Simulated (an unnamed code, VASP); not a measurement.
**Si15SnC15 in VASP and in the unnamed code**

```
CELL_PARAMETERS angstrom
-4.37971 4.37971 -4.37971
4.37971 4.37971 4.37971
4.37971 -4.37971 -4.37971
ATOMIC_POSITIONS crystal
Si 0.00697 0.00707 0.73790
Si 0.99560 0.25274 0.50268
Si 0.00512 0.50798 0.25652
Si 0.00126 0.73256 0.00205
Si 0.25259 0.99576 0.50270
Si 0.25218 0.49612 0.99971
Si 0.25026 0.74928 0.74446
Si 0.50787 0.00520 0.25656
Si 0.49596 0.25232 0.99963
Si 0.50562 0.50577 0.75866
Si 0.49724 0.75432 0.50147
Si 0.73238 0.00137 0.00205
Si 0.74909 0.25040 0.74443
Si 0.75424 0.49740 0.50152
Si 0.74939 0.74957 0.24536
Sn 0.20937 0.20959 0.20572
C 0.99948 0.25206 0.75442
C 0.00431 0.50272 0.50071
C 0.99866 0.75466 0.24976
C 0.25187 0.99958 0.75438
C 0.24796 0.24812 0.51995
C 0.24767 0.51693 0.24773
C 0.25330 0.75489 0.00067
C 0.50257 0.00442 0.50070
C 0.51676 0.24781 0.24778
C 0.50248 0.50266 0.00390
C 0.50492 0.75153 0.75177
C 0.75450 0.99879 0.24974
C 0.75476 0.25340 0.00064
C 0.75141 0.50509 0.75179
C 0.75257 0.75263 0.50684
```

Alike in both runs: functional PBE; k mesh 1 × 1 × 1; occupations fermi-dirac, width 0.01 eV; no spin polarisation.

The unnamed code relaxed the structure, and its values are those at the end. VASP's run is a single point on that final structure, the one shown.

|  | VASP | unnamed code |
| --- | --- | --- |
| version | VASP 6.6.1 | unnamed code |
| potentials or method | VASP PAW PBE potentials, release 64 (Si, Sn_d, C), cutoff 520 eV | plane-wave PAW DFT |
| valence electrons in the cell | 134 | 134 |

|  | VASP | unnamed code | unnamed code less VASP |
| --- | --- | --- | --- |
| rms of the force components (eV/Å) | 0.007 | 0.005 | -0.0023 |

The functional is the same, so the differences come from potentials, cutoffs and numerics.

Time and hardware:

|  | VASP | unnamed code |
| --- | --- | --- |
| wall time | not given | 6.5 s |
| run on | 1 core | 8 threads |
| processor | Intel Xeon 8259CL | Intel Xeon 6975P-C (Granite Rapids) |
| launch command | `mpirun -np 1 vasp_gam > vasp.out` | `dft run input.yaml --threads 8 --pin off --max-ram 19783MiB --backend cpu --events-out ev --progress --plain --runs-dir out` |

Each time is that of a single run on a shared host, so it is rough. The unnamed code's time covers its whole relaxation, of 14 steps. The unnamed code was a development build. These times show the scale of the cost.
